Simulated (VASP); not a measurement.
# GaH3 (Pm-3m) in VASP: further runs

GaH3 is run at these levels: PBE; tasks: single point, relaxation of cell and atoms.

All numbers are computed with VASP 6.6.1; they aren't measurements. Logs are shortened: lines on timing, memory, paths and dates and some standing lists are left out, and cuts for length are marked.

## (1) The cell of the first run

Symmetry: Pm-3m, No. 221, cubic system. The conventional cell has a = 3.023 Å, b = 3.023 Å, c = 3.023 Å, α = 90.00°, β = 90.00°, γ = 90.00°. Ga (site symmetry m-3m) has 12 H at 2.14 Å within 2.8 Å. Within 2.8 Å of H (site symmetry 4/mmm) lie 4 Ga at 2.14 Å and 8 H at 2.14 Å.

## (2) Single point, PBE

The input, INCAR:

```
PREC = Accurate ; ENCUT = 520
EDIFF = 1E-7 ; ISMEAR = 0
SIGMA = 0.1 ; LREAL = False
LASPH = True ; NELM = 100
ALGO = Normal ; ISIF = 2
LWAVE = False ; LCHARG = False
GGA = PE ; NBANDS = 16
```

The input, KPOINTS:

```
regular mesh
0
Gamma
  6 6 6
```

The input, POSCAR:

```
GaH3
1.0
    3.0232697941      0.0000000000      0.0000000000
    0.0000000000      3.0232697941      0.0000000000
    0.0000000000      0.0000000000      3.0232697941
Ga H
1 3
Direct
    0.0000000000      0.0000000000      0.0000000000
    0.0000000000      0.5000000000      0.5000000000
    0.5000000000      0.0000000000      0.5000000000
    0.5000000000      0.5000000000      0.0000000000
```

Potentials or basis: VASP PAW PBE potentials, release 64 (Ga_d, H).

Command:

```console
cat potpaw_PBE.64/Ga_d/POTCAR potpaw_PBE.64/H/POTCAR > POTCAR
mpirun -np 1 vasp_std > vasp.out
```

OUTCAR:

```text
PREC = Accurate
   ENCUT = 520
   EDIFF = 1E-7
   ISMEAR = 0
   LREAL = False
   LASPH = True
   NELM = 100
   ISIF = 2
   GGA = PE

 ion  position               nearest neighbor table
   1  0.000  0.000  0.000-
   2  0.000  0.500  0.500-
   3  0.500  0.000  0.500-
   4  0.500  0.500  0.000-

  LATTYP: Found a simple cubic cell.
 ALAT       =     3.0232697941

  Lattice vectors:

 A1 = (   3.0232697941,   0.0000000000,   0.0000000000)
 A2 = (   0.0000000000,   3.0232697941,   0.0000000000)
 A3 = (   0.0000000000,   0.0000000000,   3.0232697941)

Analysis of symmetry for initial positions (statically):
=====================================================================
 Subroutine PRICEL returns:
 Original cell was already a primitive cell.

 Routine SETGRP: Setting up the symmetry group for a
 simple cubic supercell.

 Subroutine GETGRP returns: Found 48 space group operations
 (whereof 48 operations were pure point group operations)
 out of a pool of 48 trial point group operations.

The static configuration has the point symmetry O_h .

Analysis of symmetry for dynamics (positions and initial velocities):
=====================================================================
 Subroutine PRICEL returns:
 Original cell was already a primitive cell.

 Routine SETGRP: Setting up the symmetry group for a
 simple cubic supercell.

 Subroutine GETGRP returns: Found 48 space group operations
 (whereof 48 operations were pure point group operations)
 out of a pool of 48 trial point group operations.

The dynamic configuration has the point symmetry O_h .

 Subroutine INISYM returns: Found 48 space group operations
 (whereof 48 operations are pure point group operations),
 and found     1 'primitive' translations

----------------------------------------------------------------------------------------

                                     Primitive cell

  volume of cell :      27.6332

  direct lattice vectors                    reciprocal lattice vectors
     3.023269794  0.000000000  0.000000000     0.330767701  0.000000000  0.000000000
     0.000000000  3.023269794  0.000000000     0.000000000  0.330767701  0.000000000
     0.000000000  0.000000000  3.023269794     0.000000000  0.000000000  0.330767701

  length of vectors
     3.023269794  3.023269794  3.023269794     0.330767701  0.330767701  0.330767701

  position of ions in fractional coordinates (direct lattice)
     0.000000000  0.000000000  0.000000000
     0.000000000  0.500000000  0.500000000
     0.500000000  0.000000000  0.500000000
     0.500000000  0.500000000  0.000000000

  ion indices of the primitive-cell ions
   primitive index   ion index
                 1           1
                 2           2
                 3           3
                 4           4

----------------------------------------------------------------------------------------

 KPOINTS: regular mesh

Automatic generation of k-mesh.
 Grid dimensions read from file:
 generate k-points for:    6    6    6

 Generating k-lattice:

  Cartesian coordinates                     Fractional coordinates (reciprocal lattice)
     0.055127950  0.000000000  0.000000000     0.166666667  0.000000000  0.000000000
     0.000000000  0.055127950  0.000000000     0.000000000  0.166666667  0.000000000
     0.000000000  0.000000000  0.055127950     0.000000000  0.000000000  0.166666667

  Length of vectors
     0.055127950  0.055127950  0.055127950

  Shift w.r.t. Gamma in fractional coordinates (k-lattice)
     0.000000000  0.000000000  0.000000000

 Subroutine IBZKPT returns following result:
 ===========================================

 Found     20 irreducible k-points:

 Following reciprocal coordinates:
            Coordinates               Weight
  0.000000  0.000000  0.000000      1.000000
  0.166667  0.000000  0.000000      6.000000
  0.333333  0.000000  0.000000      6.000000
  0.500000  0.000000  0.000000      3.000000
  0.166667  0.166667  0.000000     12.000000
  0.333333  0.166667  0.000000     24.000000
[... 12 lines left out ...]
  0.500000  0.500000  0.333333      6.000000
  0.500000  0.500000  0.500000      1.000000
   k-points           NKPTS =     20   k-points in BZ     NKDIM =     20   number of bands    NBANDS=     16
   number of dos      NEDOS =    301   number of ions     NIONS =      4
   total plane-waves  NPLWV =  13824
   dimension x,y,z NGX =    24 NGY =   24 NGZ =   24
   dimension x,y,z NGXF=    48 NGYF=   48 NGZF=   48
   ions per type =               1   3
   NGX,Y,Z   is equivalent  to a cutoff of  13.20, 13.20, 13.20 a.u.
   NGXF,Y,Z  is equivalent  to a cutoff of  26.39, 26.39, 26.39 a.u.
 SYSTEM =  unknown system
   PREC   = accura    normal or accurate (medium, high low for compatibility)
   ISTART =      0    job   : 0-new  1-cont  2-samecut
   ICHARG =      2    charge: 1-file 2-atom 10-const
   ISPIN  =      1    spin polarized calculation?
   LNONCOLLINEAR =      F non collinear calculations
   LSORBIT =      F    spin-orbit coupling
   LASPH  =      T    aspherical Exc in radial PAW
   ENCUT  =  520.0 eV  38.22 Ry    6.18 a.u.   5.62  5.62  5.62*2*pi/ulx,y,z
   NELM   =    100;   NELMIN=  2; NELMDL= -5     # of ELM steps
   EDIFF  = 0.1E-06   stopping-criterion for ELM
   LREAL  =      F    real-space projection
   EDIFFG = 0.1E-05   stopping-criterion for IOM
   NSW    =      0    number of steps for IOM
   IBRION =     -1    ionic relax: 0-MD 1-quasi-New 2-CG
   NFREE  =      0    steps in history (QN), initial steepest desc. (CG)
   ISIF   =      2    stress and relaxation
   ISYM   =      2    0-nonsym 1-usesym 2-fastsym
   POTIM  = 0.5000    time-step for ionic-motion
   TEBEG  =    0.0;   TEEND  =   0.0 temperature during run
   PSTRESS=    0.0 pullay stress
   NELECT =      16.0000    total number of electrons
   NUPDOWN=      -1.0000    fix difference up-down
   EMIN   =  10.00;   EMAX   =-10.00  energy-range for DOS
   EFERMI =   0.00;   METHOD = LEGACY
   ISMEAR =     0;   SIGMA  =   0.10  broadening in eV -4-tet -1-fermi 0-gaus
   EFERMI_NEDOS =   21; number of points for ismear=-14 and -15
   IALGO  =     38    algorithm
   IMIX   =      4    mixing-type and parameters
     AMIX     =   0.40;   BMIX     =  1.00
     AMIX_MAG =   1.60;   BMIX_MAG =  1.00
  volume/ion in A,a.u.               =       6.91        46.62
  Fermi-wavevector in a.u.,A,eV,Ry     =   1.364493  2.578518 25.331880  1.861841
  Thomas-Fermi vector in A             =   2.490804
   LORBIT       =      0    0 simple, 1 ext, 2 COOP (PROOUT), +10 PAW based schemes
   GGA     = PE    functional components
   LHFCALC =     F    Hartree Fock is set to
   AEXX    =    0.0000 exact exchange contribution
   IVDW    =     0    specifies the selected vdW correction
   LEPSILON=     F    determine dielectric tensor
   LRPA    =     F    only Hartree local field effects (RPA)
 non-spin polarized calculation
 Gauss-broadening in eV      SIGMA  =   0.10
  energy-cutoff  :      520.00
  volume of cell :       27.63
 maximum number of plane-waves:       768
 NGX is ok and might be reduce to    24

 number of electron      16.0000021 magnetization

 Free energy of the ion-electron system (eV)
  ---------------------------------------------------
  ext. energy  EPLUGINS =         0.00000000
  ---------------------------------------------------
  free energy    TOTEN  =        -9.86861974 eV

  energy without entropy =       -9.86425616  energy(sigma->0) =       -9.86643795

 E-fermi :   4.0256     XC(G=0): -11.0337

 val. band max:        3.8641180727   @ k =   0.3333   0.1667   0.1667
 cond. band min:       4.0287551932   @ k =   0.5000   0.3333   0.3333
 fundamental gap:      0.1646371205
 Fermi energy:         4.0255811602

 k-point     1 :       0.0000    0.0000    0.0000
  band No.  band energies     occupation
      1     -10.7594      2.00000
      2     -10.7594      2.00000
      3     -10.4818      2.00000
      4     -10.4818      2.00000
      5     -10.4818      2.00000
      6      -8.3789      2.00000
[... 8 lines left out ...]
     15      25.5130      0.00000
     16      25.5130      0.00000

 k-point     2 :       0.1667    0.0000    0.0000
  band No.  band energies     occupation
      1     -10.7484      2.00000
      2     -10.7152      2.00000
      3     -10.5012      2.00000
      4     -10.5012      2.00000
      5     -10.4802      2.00000
      6      -7.9262      2.00000
[... 8 lines left out ...]
     15      21.7547      0.00000
     16      21.7547      0.00000

 k-point     3 :       0.3333    0.0000    0.0000
  band No.  band energies     occupation
      1     -10.7264      2.00000
      2     -10.6344      2.00000
      3     -10.5396      2.00000
      4     -10.5396      2.00000
      5     -10.4771      2.00000
      6      -6.5541      2.00000
[... 8 lines left out ...]
     15      17.8830      0.00000
     16      21.0560      0.00000

 k-point     4 :       0.5000    0.0000    0.0000
  band No.  band energies     occupation
      1     -10.7153      2.00000
      2     -10.5969      2.00000
      3     -10.5586      2.00000
      4     -10.5586      2.00000
      5     -10.4755      2.00000
      6      -4.3796      2.00000
[... 8 lines left out ...]
     15      15.9117      0.00000
     16      22.5302      0.00000

 k-point     5 :       0.1667    0.1667    0.0000
  band No.  band energies     occupation
      1     -10.7233      2.00000
      2     -10.6821      2.00000
      3     -10.5297      2.00000
      4     -10.5004      2.00000
      5     -10.4982      2.00000
      6      -7.4713      2.00000
[... 8 lines left out ...]
     15      21.7480      0.00000
     16      22.0399      0.00000

 k-point     6 :       0.3333    0.1667    0.0000
  band No.  band energies     occupation
      1     -10.6976      2.00000
      2     -10.5980      2.00000
      3     -10.5834      2.00000
      4     -10.5372      2.00000
      5     -10.4956      2.00000
      6      -6.1019      2.00000
[... 8 lines left out ...]
     15      19.6803      0.00000
     16      22.8844      0.00000

 k-point     7 :       0.5000    0.1667    0.0000
  band No.  band energies     occupation
      1     -10.6858      2.00000
      2     -10.6096      2.00000
      3     -10.5570      2.00000
      4     -10.5559      2.00000
      5     -10.4937      2.00000
      6      -3.9621      2.00000
[... 8 lines left out ...]
     15      19.6856      0.00000
     16      21.8113      0.00000

 k-point     8 :       0.3333    0.3333    0.0000
  band No.  band energies     occupation
      1     -10.6718      2.00000
      2     -10.6559      2.00000
      3     -10.5334      2.00000
      4     -10.5312      2.00000
      5     -10.5068      2.00000
      6      -4.7536      2.00000
[... 8 lines left out ...]
     15      19.9144      0.00000
     16      21.4334      0.00000

 k-point     9 :       0.5000    0.3333    0.0000
  band No.  band energies     occupation
      1     -10.7044      2.00000
      2     -10.6486      2.00000
      3     -10.5505      2.00000
      4     -10.5298      2.00000
      5     -10.4588      2.00000
      6      -2.6927      2.00000
[... 8 lines left out ...]
     15      20.7960      0.00000
     16      21.0570      0.00000
[... 96 lines left out ...]
 k-point    15 :       0.5000    0.3333    0.1667
  band No.  band energies     occupation
      1     -10.6978      2.00000
      2     -10.5955      2.00000
      3     -10.5931      2.00000
      4     -10.5678      2.00000
      5     -10.4525      2.00000
      6      -2.2381      2.00000
[... 8 lines left out ...]
     15      21.3272      0.00000
     16      24.9859      0.00000

 k-point    16 :       0.5000    0.5000    0.1667
  band No.  band energies     occupation
      1     -10.7407      2.00000
      2     -10.5918      2.00000
      3     -10.5918      2.00000
      4     -10.5766      2.00000
      5     -10.4050      2.00000
      6      -0.5823      2.00000
[... 8 lines left out ...]
     15      22.3935      0.00000
     16      24.0687      0.00000

 k-point    17 :       0.3333    0.3333    0.3333
  band No.  band energies     occupation
      1     -10.6600      2.00000
      2     -10.6422      2.00000
      3     -10.6422      2.00000
      4     -10.4901      2.00000
      5     -10.4901      2.00000
      6      -2.9423      2.00000
[... 8 lines left out ...]
     15      24.2058      0.00000
     16      26.2784      0.00000

 k-point    18 :       0.5000    0.3333    0.3333
  band No.  band energies     occupation
      1     -10.6905      2.00000
      2     -10.6756      2.00000
      3     -10.6418      2.00000
      4     -10.4868      2.00000
      5     -10.4352      2.00000
      6      -0.8945      2.00000
[... 8 lines left out ...]
     15      25.9460      0.00000
     16      28.1539      0.00000

 k-point    19 :       0.5000    0.5000    0.3333
  band No.  band energies     occupation
      1     -10.7245      2.00000
      2     -10.6760      2.00000
      3     -10.6760      2.00000
      4     -10.4597      2.00000
      5     -10.4024      2.00000
      6       0.8003      2.00000
[... 8 lines left out ...]
     15      27.7921      0.00000
     16      29.1399      0.00000

 k-point    20 :       0.5000    0.5000    0.5000
  band No.  band energies     occupation
      1     -10.7165      2.00000
      2     -10.7165      2.00000
      3     -10.7165      2.00000
      4     -10.4012      2.00000
      5     -10.4012      2.00000
      6       2.2381      2.00000
[... 8 lines left out ...]
     15      31.1481      0.00000
     16      31.1481      0.00000

------------------------ aborting loop because EDIFF is reached ----------------------------------------

  FORCE on cell =-STRESS in cart. coord.  units (eV):
  Direction    XX          YY          ZZ          XY          YZ          ZX
  --------------------------------------------------------------------------------------
  -------------------------------------------------------------------------------------
  Total       -0.0715091     -0.0715091     -0.0715091      0.0000000      0.0000000     -0.0000000
  in kB       -4.1461142     -4.1461142     -4.1461142      0.0000000      0.0000000     -0.0000000
  external PRESSURE =      -4.1461142 kB  Pullay stress =       0.0000000 kB

 VOLUME and BASIS-vectors are now :
 -----------------------------------------------------------------------------
  energy-cutoff  :      520.00
  volume of cell :       27.63
      direct lattice vectors                 reciprocal lattice vectors
     3.023269794  0.000000000  0.000000000     0.330767701  0.000000000  0.000000000
     0.000000000  3.023269794  0.000000000     0.000000000  0.330767701  0.000000000
     0.000000000  0.000000000  3.023269794     0.000000000  0.000000000  0.330767701

 POSITION                                       TOTAL-FORCE (eV/Angst)
 -----------------------------------------------------------------------------------
      0.00000      0.00000      0.00000         0.000000      0.000000      0.000000
      0.00000      1.51163      1.51163         0.000000      0.000000      0.000000
      1.51163      0.00000      1.51163         0.000000      0.000000      0.000000
      1.51163      1.51163      0.00000         0.000000      0.000000      0.000000
 -----------------------------------------------------------------------------------
    total drift:                               -0.000000      0.000000      0.000000

  FREE ENERGIE OF THE ION-ELECTRON SYSTEM (eV)
  ---------------------------------------------------
  free  energy   TOTEN  =        -9.8686197404 eV

  energy  without entropy=       -9.8642561597  energy(sigma->0) =       -9.86643795
```

It took 11 s on 1 thread of AMD EPYC 7R43 (Zen 3), shared host; peak memory 0.1 GiB.

What came out:

```
Free energy            : -9.8686 eV
Pressure               : -0.4 GPa
Band gap on the k mesh : zero (bands 8 and 9 overlap by 5.16 eV)
```

## (3) Relaxation of cell and atoms, PBE

This run uses another cell than the first one, of 8.74 Å³/atom.

The input, INCAR:

```
SYSTEM = GaH3
  PREC = Accurate
  ENCUT = 600
  EDIFF = 1E-6
  ISMEAR = 0
  SIGMA = 0.1
  LREAL = .FALSE.
  LASPH = .TRUE.
  NELM = 80
  ALGO = Normal
  ISIF = 3
  LWAVE = .FALSE.
  LCHARG = .FALSE.
  GGA = PE
  IBRION = 2
  NSW = 90
  EDIFFG = -0.04
```

The input, KPOINTS:

```
regular mesh
0
G
  6 6 6
  0 0 0
```

The input, POSCAR:

```
GaH3
1.0
    3.2702128868      0.0000000000      0.0000000000
    0.0000000000      3.2702128868      0.0000000000
    0.0000000000      0.0000000000      3.2702128868
Ga H
1 3
Direct
    0.0000000000      0.0000000000      0.0000000000
    0.0000000000      0.5000000000      0.5000000000
    0.5000000000      0.0000000000      0.5000000000
    0.5000000000      0.5000000000      0.0000000000
```

Potentials or basis: VASP PAW PBE potentials, release 64 (Ga_d, H).

Command:

```console
cat potpaw_PBE.64/Ga_d/POTCAR potpaw_PBE.64/H/POTCAR > POTCAR
mpirun -np 1 vasp_std > vasp.out
```

Wall time 37 s (1 thread of AMD EPYC 7R43 (Zen 3), shared host); peak memory 0.14 GiB.

It converged, with:

* Free energy: -9.8712 eV
* Relaxed volume: 6.89 Å³/atom
* Relaxed cell: a = 3.020 Å, b = 3.020 Å, c = 3.020 Å, α = 90.00°, β = 90.00°, γ = 90.00°
* Space group after relaxing (to 0.1 Å): Pm-3m (No. 221)
* Energy gained by relaxing: 79.2 meV/atom
* Ionic steps: 4
* Pressure after relaxing: 0.0 GPa
* Band gap on the k mesh: zero (bands 8 and 9 overlap by 5.17 eV)

Step by step:
```
step  energy change (eV)  largest force (eV/Å)  pressure (GPa)  volume (Å³)
   1              0.0000                0.0000          -11.68        34.97
   2             -0.1982                0.0000           -8.21        31.84
   3             -0.3032                0.0000           -2.87        28.86
   4             -0.3166                0.0000           -0.01        27.55
```

Final structure:
```yaml
crystal:
  lattice:
    - [3.02016, 0.00000, 0.00000]
    - [0.00000, 3.02016, 0.00000]
    - [0.00000, 0.00000, 3.02016]
  atoms:
    - { symbol: Ga, position: [0.00000, 0.00000, 0.00000] }
    - { symbol: H, position: [0.00000, 0.50000, 0.50000] }
    - { symbol: H, position: [0.50000, 0.00000, 0.50000] }
    - { symbol: H, position: [0.50000, 0.50000, 0.00000] }
```

Levels at points of the mesh, in eV from the Fermi level:
```csv
k point,band 5,band 6,band 7,band 8,band 9,band 10,band 11,band 12
"(0.00, 0.00, 0.00)",-14.52,-12.44,1.14,1.14,5.12,5.12,5.12,5.71
"(0.50, 0.00, 0.00)",-14.51,-8.43,-8.21,2.03,5.46,7.95,7.95,10.92
"(0.50, 0.50, 0.00)",-14.44,-5.12,-5.12,-3.67,-3.14,8.90,8.90,10.78
"(0.50, 0.50, 0.50)",-14.44,-1.80,-1.80,-1.80,0.17,0.52,0.52,0.52
```

Caveat: the volume moved by over 15 % at a fixed basis, so the end points are rough.

The gap in the log of VASP goes by the Fermi energy; the results here count the filled bands.